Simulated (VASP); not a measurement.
# Li3Ge4N (I-4m2) in VASP: relaxation of cell and atoms with PBE

Aim: the relaxation of cell and atoms of Li3Ge4N with PBE.

Everything below comes from runs of VASP 6.6.1. Logs are shortened: lines on timing, memory, paths and dates and some standing lists are left out, and cuts for length are marked.

## Step 1: The cell of the first run

It takes space group I-4m2 (No. 119, tetragonal). The conventional cell has a = 5.037 Å, b = 5.037 Å, c = 9.558 Å, α = 90.00°, β = 90.00°, γ = 90.00°. Within 3.2 Å of Li (site symmetry 2mm) lie 1 N at 2.30 Å and 1 Li at 2.48 Å and 8 Ge at 2.52 to 3.19 Å. Li (site symmetry -4m2) has 2 Li at 2.48 Å and 4 Ge at 2.57 Å within 3.3 Å. Ge (site symmetry 2mm) has 1 Ge at 1.87 Å and 2 Li at 2.57 Å and 2 N at 2.57 Å within 2.6 Å. Ge (site symmetry -4m2) has 2 Ge at 1.87 Å and 4 Li at 2.52 Å within 2.6 Å. Within 3.3 Å of Ge (site symmetry -4m2) lie 4 Li at 2.52 Å and 2 Ge at 2.91 Å. Within 3.0 Å of N (site symmetry -4m2) lie 2 Li at 2.30 Å and 4 Ge at 2.57 Å.

The cell was generated, and may not be a known phase.

## Step 2: Relaxation of cell and atoms, PBE

File INCAR:

```
PREC = Accurate
ENCUT = 600
EDIFF = 1E-6
ISMEAR = 0
SIGMA = 0.2
LREAL = False
LASPH = True
NELM = 60
ALGO = Normal
ISIF = 3
LWAVE = False
LCHARG = False
GGA = PE
IBRION = 2
NSW = 36
EDIFFG = -0.08
```

File KPOINTS:

```
regular mesh
0
Gamma
  5 5 5
```

File POSCAR:

```
Li3Ge4N
1.0
   -2.5187064200      2.5187064200      4.7788536100
    2.5187064200     -2.5187064200      4.7788536100
    2.5187064200      2.5187064200     -4.7788536100
Li Ge N
3 4 1
Direct
    0.7407571300      0.7407571300      0.0000000000
    0.2592428700      0.2592428700      0.0000000000
    0.0000000000      0.0000000000      0.0000000000
    0.5541025100      0.0541025100      0.5000000000
    0.9458974900      0.4458974900      0.5000000000
    0.7500000000      0.2500000000      0.5000000000
    0.2500000000      0.7500000000      0.5000000000
    0.5000000000      0.5000000000      0.0000000000
```

Potentials or basis: VASP PAW PBE potentials, release 64 (Li_sv, Ge_d, N).

Started as:

```bash
> cat potpaw_PBE.64/Li_sv/POTCAR potpaw_PBE.64/Ge_d/POTCAR potpaw_PBE.64/N/POTCAR > POTCAR
> mpirun -np 1 vasp_std > vasp.out
```

OUTCAR:

```text
PREC = Accurate
   ENCUT = 600
   EDIFF = 1E-6
   ISMEAR = 0
   LREAL = False
   LASPH = True
   NELM = 60
   ISIF = 3
   GGA = PE
   IBRION = 2
   NSW = 36
   EDIFFG = -0.08

 ion  position               nearest neighbor table
   1  0.741  0.741  0.000-   3 2.48   6 2.52   7 2.52   6 2.52   7 2.52
   2  0.259  0.259  0.000-   3 2.48   6 2.52   7 2.52   7 2.52   6 2.52
   3  0.000  0.000  0.000-   1 2.48   2 2.48   4 2.57   5 2.57   4 2.57   5 2.57
   4  0.554  0.054  0.500-   6 1.87   3 2.57   3 2.57   7 2.91
   5  0.946  0.446  0.500-   6 1.87   3 2.57   3 2.57   7 2.91
   6  0.750  0.250  0.500-   4 1.87   5 1.87   2 2.52   1 2.52   2 2.52   1 2.52
   7  0.250  0.750  0.500-   2 2.52   1 2.52   2 2.52   1 2.52   4 2.91   5 2.91
   8  0.500  0.500  0.000-

  LATTYP: Found a body centered tetragonal cell.
 ALAT       =     5.0374128400
 C/A-ratio  =     1.8973444352

  Lattice vectors:

 A1 = (  -2.5187064200,   2.5187064200,   4.7788536100)
 A2 = (   2.5187064200,  -2.5187064200,   4.7788536100)
 A3 = (   2.5187064200,   2.5187064200,  -4.7788536100)

Analysis of symmetry for initial positions (statically):
=====================================================================
 Subroutine PRICEL returns:
 Original cell was already a primitive cell.

 Routine SETGRP: Setting up the symmetry group for a
 body centered tetragonal supercell.

 Subroutine GETGRP returns: Found  8 space group operations
 (whereof  8 operations were pure point group operations)
 out of a pool of 16 trial point group operations.

The static configuration has the point symmetry D_2d.

Analysis of symmetry for dynamics (positions and initial velocities):
=====================================================================
 Subroutine PRICEL returns:
 Original cell was already a primitive cell.

 Routine SETGRP: Setting up the symmetry group for a
 body centered tetragonal supercell.

 Subroutine GETGRP returns: Found  8 space group operations
 (whereof  8 operations were pure point group operations)
 out of a pool of 16 trial point group operations.

The dynamic configuration has the point symmetry D_2d.

 Subroutine INISYM returns: Found  8 space group operations
 (whereof  8 operations are pure point group operations),
 and found     1 'primitive' translations

----------------------------------------------------------------------------------------

                                     Primitive cell

  volume of cell :     121.2659

  direct lattice vectors                    reciprocal lattice vectors
    -2.518706420  2.518706420  4.778853610     0.000000000  0.198514601  0.104627603
     2.518706420 -2.518706420  4.778853610     0.198514601  0.000000000  0.104627603
     2.518706420  2.518706420 -4.778853610     0.198514601  0.198514601  0.000000000

  length of vectors
     5.960302500  5.960302500  5.960302500     0.224399158  0.224399158  0.280742041

  position of ions in fractional coordinates (direct lattice)
     0.740757130  0.740757130  0.000000000
     0.259242870  0.259242870  0.000000000
     0.000000000  0.000000000  0.000000000
     0.554102510  0.054102510  0.500000000
     0.945897490  0.445897490  0.500000000
     0.750000000  0.250000000  0.500000000
     0.250000000  0.750000000  0.500000000
     0.500000000  0.500000000  0.000000000

  ion indices of the primitive-cell ions
   primitive index   ion index
                 1           1
                 2           2
                 3           3
                 4           4
                 5           5
                 6           6
                 7           7
                 8           8

----------------------------------------------------------------------------------------

 KPOINTS: regular mesh

Automatic generation of k-mesh.
 Grid dimensions read from file:
 generate k-points for:    5    5    5

 Generating k-lattice:

  Cartesian coordinates                     Fractional coordinates (reciprocal lattice)
     0.000000000  0.039702920  0.020925521     0.200000000  0.000000000  0.000000000
     0.039702920  0.000000000  0.020925521     0.000000000  0.200000000  0.000000000
     0.039702920  0.039702920  0.000000000     0.000000000  0.000000000  0.200000000

  Length of vectors
     0.044879832  0.044879832  0.056148408

  Shift w.r.t. Gamma in fractional coordinates (k-lattice)
     0.000000000  0.000000000  0.000000000

 Subroutine IBZKPT returns following result:
 ===========================================

 Found     18 irreducible k-points:

 Following reciprocal coordinates:
            Coordinates               Weight
  0.000000  0.000000  0.000000      1.000000
  0.200000 -0.000000  0.000000      8.000000
  0.400000 -0.000000  0.000000      8.000000
  0.200000  0.200000  0.000000      8.000000
  0.400000  0.200000 -0.000000     16.000000
 -0.400000  0.200000 -0.000000     16.000000
[... 10 lines left out ...]
 -0.400000  0.400000  0.400000      4.000000
 -0.400000 -0.400000  0.400000      2.000000
   k-points           NKPTS =     18   k-points in BZ     NKDIM =     18   number of bands    NBANDS=     42
   number of dos      NEDOS =    301   number of ions     NIONS =      8
   total plane-waves  NPLWV = 110592
   dimension x,y,z NGX =    48 NGY =   48 NGZ =   48
   dimension x,y,z NGXF=    96 NGYF=   96 NGZF=   96
   ions per type =               3   4   1
   NGX,Y,Z   is equivalent  to a cutoff of  13.39, 13.39, 13.39 a.u.
   NGXF,Y,Z  is equivalent  to a cutoff of  26.78, 26.78, 26.78 a.u.
 SYSTEM =  unknown system
   PREC   = accura    normal or accurate (medium, high low for compatibility)
   ISTART =      0    job   : 0-new  1-cont  2-samecut
   ICHARG =      2    charge: 1-file 2-atom 10-const
   ISPIN  =      1    spin polarized calculation?
   LNONCOLLINEAR =      F non collinear calculations
   LSORBIT =      F    spin-orbit coupling
   LASPH  =      T    aspherical Exc in radial PAW
   ENCUT  =  600.0 eV  44.10 Ry    6.64 a.u.  11.90 11.90 11.90*2*pi/ulx,y,z
   NELM   =     60;   NELMIN=  2; NELMDL= -5     # of ELM steps
   EDIFF  = 0.1E-05   stopping-criterion for ELM
   LREAL  =      F    real-space projection
   EDIFFG = -.8E-01   stopping-criterion for IOM
   NSW    =     36    number of steps for IOM
   IBRION =      2    ionic relax: 0-MD 1-quasi-New 2-CG
   NFREE  =      1    steps in history (QN), initial steepest desc. (CG)
   ISIF   =      3    stress and relaxation
   ISYM   =      2    0-nonsym 1-usesym 2-fastsym
   POTIM  = 0.5000    time-step for ionic-motion
   TEBEG  =    0.0;   TEEND  =   0.0 temperature during run
   PSTRESS=    0.0 pullay stress
   NELECT =      70.0000    total number of electrons
   NUPDOWN=      -1.0000    fix difference up-down
   EMIN   =  10.00;   EMAX   =-10.00  energy-range for DOS
   EFERMI =   0.00;   METHOD = LEGACY
   ISMEAR =     0;   SIGMA  =   0.20  broadening in eV -4-tet -1-fermi 0-gaus
   EFERMI_NEDOS =   21; number of points for ismear=-14 and -15
   IALGO  =     38    algorithm
   IMIX   =      4    mixing-type and parameters
     AMIX     =   0.40;   BMIX     =  1.00
     AMIX_MAG =   1.60;   BMIX_MAG =  1.00
  volume/ion in A,a.u.               =      15.16       102.29
  Fermi-wavevector in a.u.,A,eV,Ry     =   1.363101  2.575887 25.280213  1.858043
  Thomas-Fermi vector in A             =   2.489533
   LORBIT       =      0    0 simple, 1 ext, 2 COOP (PROOUT), +10 PAW based schemes
   GGA     = PE    functional components
   LHFCALC =     F    Hartree Fock is set to
   AEXX    =    0.0000 exact exchange contribution
   IVDW    =     0    specifies the selected vdW correction
   LEPSILON=     F    determine dielectric tensor
   LRPA    =     F    only Hartree local field effects (RPA)
 conjugate gradient relaxation of ions
 non-spin polarized calculation
 Gauss-broadening in eV      SIGMA  =   0.20
  energy-cutoff  :      600.00
  volume of cell :      121.27
 maximum number of plane-waves:      4062
   NGX = 23   NGY = 23   NGZ = 23

--------------------------------------- Ionic step        1  -------------------------------------------

 number of electron      70.0000022 magnetization

 Free energy of the ion-electron system (eV)
  ---------------------------------------------------
  ext. energy  EPLUGINS =         0.00000000
  ---------------------------------------------------
  free energy    TOTEN  =       -22.94909712 eV

  energy without entropy =      -22.86759434  energy(sigma->0) =      -22.90834573

------------------------ aborting loop because EDIFF is reached ----------------------------------------

  FORCE on cell =-STRESS in cart. coord.  units (eV):
  Direction    XX          YY          ZZ          XY          YZ          ZX
  --------------------------------------------------------------------------------------
  -------------------------------------------------------------------------------------
  Total        2.3903198      2.3903198     48.4603690      0.0000000     -0.0000000      0.0000000
  in kB       31.5811385     31.5811385    640.2631139      0.0000000     -0.0000000      0.0000000
  external PRESSURE =     234.4751303 kB  Pullay stress =       0.0000000 kB
[... 29 lines left out ...]
--------------------------------------- Ionic step        2  -------------------------------------------

 number of electron      70.0000038 magnetization

 E-fermi :   2.5462     XC(G=0):  -9.0657

 val. band max:        2.4933468508   @ k =  -0.2000   0.2000   0.0000
 cond. band min:       2.5477402033   @ k =  -0.2000  -0.4000   0.2000
 fundamental gap:      0.0543933526
 Fermi energy:         2.5462423211

 k-point     1 :       0.0000    0.0000    0.0000
  band No.  band energies     occupation
      1     -43.7301      2.00000
      2     -43.4371      2.00000
      3     -43.4357      2.00000
      4     -21.9471      2.00000
      5     -21.9251      2.00000
      6     -21.9168      2.00000
[... 876 lines left out ...]
  FREE ENERGIE OF THE ION-ELECTRON SYSTEM (eV)
  ---------------------------------------------------
  free  energy   TOTEN  =       -28.3985331069 eV

  energy  without entropy=      -28.3144180559  energy(sigma->0) =      -28.35647558

[... ionic steps 4 to 17 ...]

--------------------------------------- Ionic step       18  -------------------------------------------

 number of electron      69.9999995 magnetization

------------------------ aborting loop because EDIFF is reached ----------------------------------------
[... 37 lines left out ...]
--------------------------------------- Ionic step       19  -------------------------------------------

 number of electron      69.9999991 magnetization

 E-fermi :   4.1699     XC(G=0): -10.0219

 val. band max:        4.0910954628   @ k =   0.0000   0.0000   0.0000
 cond. band min:       4.1975622255   @ k =  -0.2000   0.4000   0.2000
 fundamental gap:      0.1064667628
 Fermi energy:         4.1699331991

 k-point     1 :       0.0000    0.0000    0.0000
  band No.  band energies     occupation
      1     -41.8446      2.00000
      2     -40.7821      2.00000
      3     -40.7803      2.00000
      4     -20.3541      2.00000
      5     -20.2614      2.00000
      6     -20.2614      2.00000
[... 840 lines left out ...]
--------------------------------------- Ionic step       20  -------------------------------------------

 number of electron      70.0000007 magnetization

 Free energy of the ion-electron system (eV)
  ---------------------------------------------------
  ext. energy  EPLUGINS =         0.00000000
  ---------------------------------------------------
  free energy    TOTEN  =       -29.75301382 eV

  energy without entropy =      -29.68298959  energy(sigma->0) =      -29.71800171

 E-fermi :   4.1056     XC(G=0):  -9.9861

 val. band max:        4.0464405473   @ k =   0.0000   0.0000   0.0000
 cond. band min:       4.1394647268   @ k =  -0.4000  -0.4000   0.2000
 fundamental gap:      0.0930241795
 Fermi energy:         4.1055526744

 k-point     1 :       0.0000    0.0000    0.0000
  band No.  band energies     occupation
      1     -41.9086      2.00000
      2     -40.8398      2.00000
      3     -40.8380      2.00000
      4     -20.4135      2.00000
      5     -20.3253      2.00000
      6     -20.3253      2.00000
[... 834 lines left out ...]
  FREE ENERGIE OF THE ION-ELECTRON SYSTEM (eV)
  ---------------------------------------------------
  free  energy   TOTEN  =       -29.7530138244 eV

  energy  without entropy=      -29.6829895875  energy(sigma->0) =      -29.71800171

 reached required accuracy - stopping structural energy minimisation
```

Run time: 43 min. Hardware: 1 thread of Intel Xeon Platinum 8259CL at 2.50GHz (Skylake/Cascade Lake), shared host; peak memory 0.4 GiB.

Results:

```
Free energy                           : -29.7530 eV
Relaxed volume                        : 16.18 Å³/atom
Relaxed cell                          : a = 6.420 Å, b = 6.420 Å, c = 6.420 Å, α = 135.21°, β = 135.21°, γ = 65.21°
Space group after relaxing (to 0.1 Å) : I4/mmm (No. 139)
Energy gained by relaxing             : 850.5 meV/atom
Ionic steps                           : 20
Pressure after relaxing               : 0.1 GPa
Largest force after relaxing          : 0.031 eV/Å
Band gap on the k mesh                : zero (bands 35 and 36 overlap by 0.92 eV)
```

Forces in eV/Å, atoms in the order of the input:
```
Li   0.000  0.000  0.014
Li   0.000  0.000 -0.014
Li   0.000  0.000  0.000
Ge   0.000  0.000 -0.031
Ge   0.000  0.000  0.031
Ge   0.000  0.000  0.000
Ge   0.000  0.000  0.000
N    0.000  0.000  0.000
```

Stress tensor (GPa, compression positive):
```
-0.09  0.00  0.00
 0.00 -0.09  0.00
 0.00  0.00  0.54
```

The path:
```tsv
step	energy change (eV)	largest force (eV/Å)	pressure (GPa)	volume (Å³)
1	0.0000	14.9484	23.45	121.27
2	-4.2245	0.6229	-6.42	161.25
3	-5.4494	0.8454	-3.33	139.33
4	-5.4578	0.8510	-3.11	138.84
5	-5.4709	0.8771	-2.36	136.77
6	-5.6563	0.9396	-1.18	132.65
7	-5.8854	1.0245	4.36	120.69
8	-5.9882	0.9844	4.23	121.09
9	-6.1107	1.1975	4.92	122.27
10	-6.3343	0.9974	2.39	126.92
11	-6.5257	0.7054	-1.21	136.19
12	-6.5294	0.6665	-1.63	137.73
13	-6.6242	0.4993	-1.55	135.89
14	-6.7682	0.2570	-0.79	131.40
15	-6.6485	0.4006	2.96	122.22
16	-6.7907	0.2853	0.23	128.66
17	-6.7909	0.2806	-0.01	128.96
18	-6.7989	0.1343	0.22	128.65
19	-6.8002	0.0337	0.45	128.43
20	-6.8039	0.0308	0.12	129.45
```

Final structure:
```xyz
8
Lattice="-2.4462 2.4462 5.4083 2.4462 -2.4462 5.4083 2.4462 2.4462 -5.4083" Properties=species:S:1:pos:R:3 pbc="T T T"
Li    0.0000    0.0000    7.2512
Li    2.4462    2.4462   -1.8429
Li    0.0000    0.0000    0.0000
Ge    0.0000    2.4462    0.0069
Ge    0.0000    2.4462    5.4014
Ge    0.0000    2.4462    2.7041
Ge    2.4462    0.0000    2.7041
N     0.0000    0.0000    5.4083
```

Caveat: the cutoff is under 1.25 times the usual one of these potentials, so pressure, stress and relaxed cells hold a basis-set (Pulay) error.

The gap in the log of VASP goes by the Fermi energy; the results here count the filled bands.